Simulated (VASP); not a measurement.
The system is AlInAsP3.

```
Al In P As
1.0
     5.13891    0.00000    0.00000
     0.00000    5.13891    0.00000
     0.00000    0.00000    5.65967
Al In P As
1 1 3 1
Direct
  0.00000 0.00000 0.75217
  0.50000 0.50000 0.67107
  0.00000 0.00000 0.03047
  0.50000 0.50000 0.98261
  0.50000 0.50000 0.28647
  0.00000 0.00000 0.30623
```

The cell was generated, and may not be a known phase.

| Item | Value |
| --- | --- |
| Program | VASP 6.6.1 |
| Task | relaxation of cell and atoms |
| Functional | PBE |
| Potentials or basis | VASP PAW PBE potentials, release 64 (Al, In_d, P, As) |
| Cutoff | 500 eV |
| k mesh | 4 × 4 × 4 |
| Occupations | gaussian, width 0.1 eV |
| Spin | no spin polarisation |

At the start: pressure 63.9 GPa; volume 24.91 Å³/atom.

**Question.** Where does the relaxation end?

**Answer.** Over 50 steps the energy falls by 4531.6 meV/atom and the volume is 19.15 Å³/atom (-23.1 %); space group P4mm (No. 99, to 0.1 Å) before and after.

Step by step:
```csv
step,energy change (eV),largest force (eV/Å),pressure (GPa),volume (Å³)
1,0.0000,41.4235,63.87,149.46
3,-4.2266,21.5264,-0.46,326.72
5,-5.8445,10.6584,-3.97,333.89
7,-11.7376,0.9530,-15.02,281.16
9,-20.4755,2.2918,-11.38,206.42
11,-23.6703,5.6649,2.98,152.82
13,-23.8179,3.5615,0.01,158.13
15,-24.5463,3.6458,0.59,141.48
17,-25.8461,1.4480,-4.31,129.25
19,-26.0147,1.1645,-4.24,125.75
21,-26.2717,1.8036,1.73,113.88
23,-26.6591,0.9084,4.85,108.27
25,-26.8391,0.7474,-1.19,115.51
27,-27.0608,0.9156,-0.06,114.27
29,-27.1206,0.5751,0.39,114.14
31,-27.0877,1.1092,1.40,114.43
33,-27.1573,0.6740,0.70,114.30
35,-27.1747,0.3106,-0.37,115.42
37,-27.1864,0.0944,0.00,114.48
39,-27.1872,0.0517,-0.02,114.41
41,-27.1878,0.0563,0.17,114.24
43,-27.1886,0.0540,-0.03,114.62
45,-27.1886,0.0632,-0.12,114.78
47,-27.1891,0.0456,0.03,114.74
49,-27.1895,0.0549,-0.02,114.88
50,-27.1897,0.0362,0.01,114.90
```

Final structure:
```xyz
6
Lattice="3.4718 0.0000 0.0000 0.0000 3.4718 0.0000 0.0000 0.0000 9.5323" Properties=species:S:1:pos:R:3 pbc="T T T"
Al    0.0000    0.0000    3.0900
In    1.7359    1.7359    5.6161
P     3.4718    0.0000    0.2055
P     1.7359    1.7359    0.4198
P     1.7359    1.7359    2.6305
As    0.0000    0.0000    7.3795
```

Caveat: the volume moved by over 15 % at a fixed basis, so the end points are rough.

Run time: the PBE cell relaxation behind this (6 atoms in its input) took 29 min (wall time) on one MPI rank of AMD EPYC 7R13 (Zen 3). Launch command: `mpirun -np 1 vasp_std > vasp.out`. The host was shared with other jobs, which can slow a run.
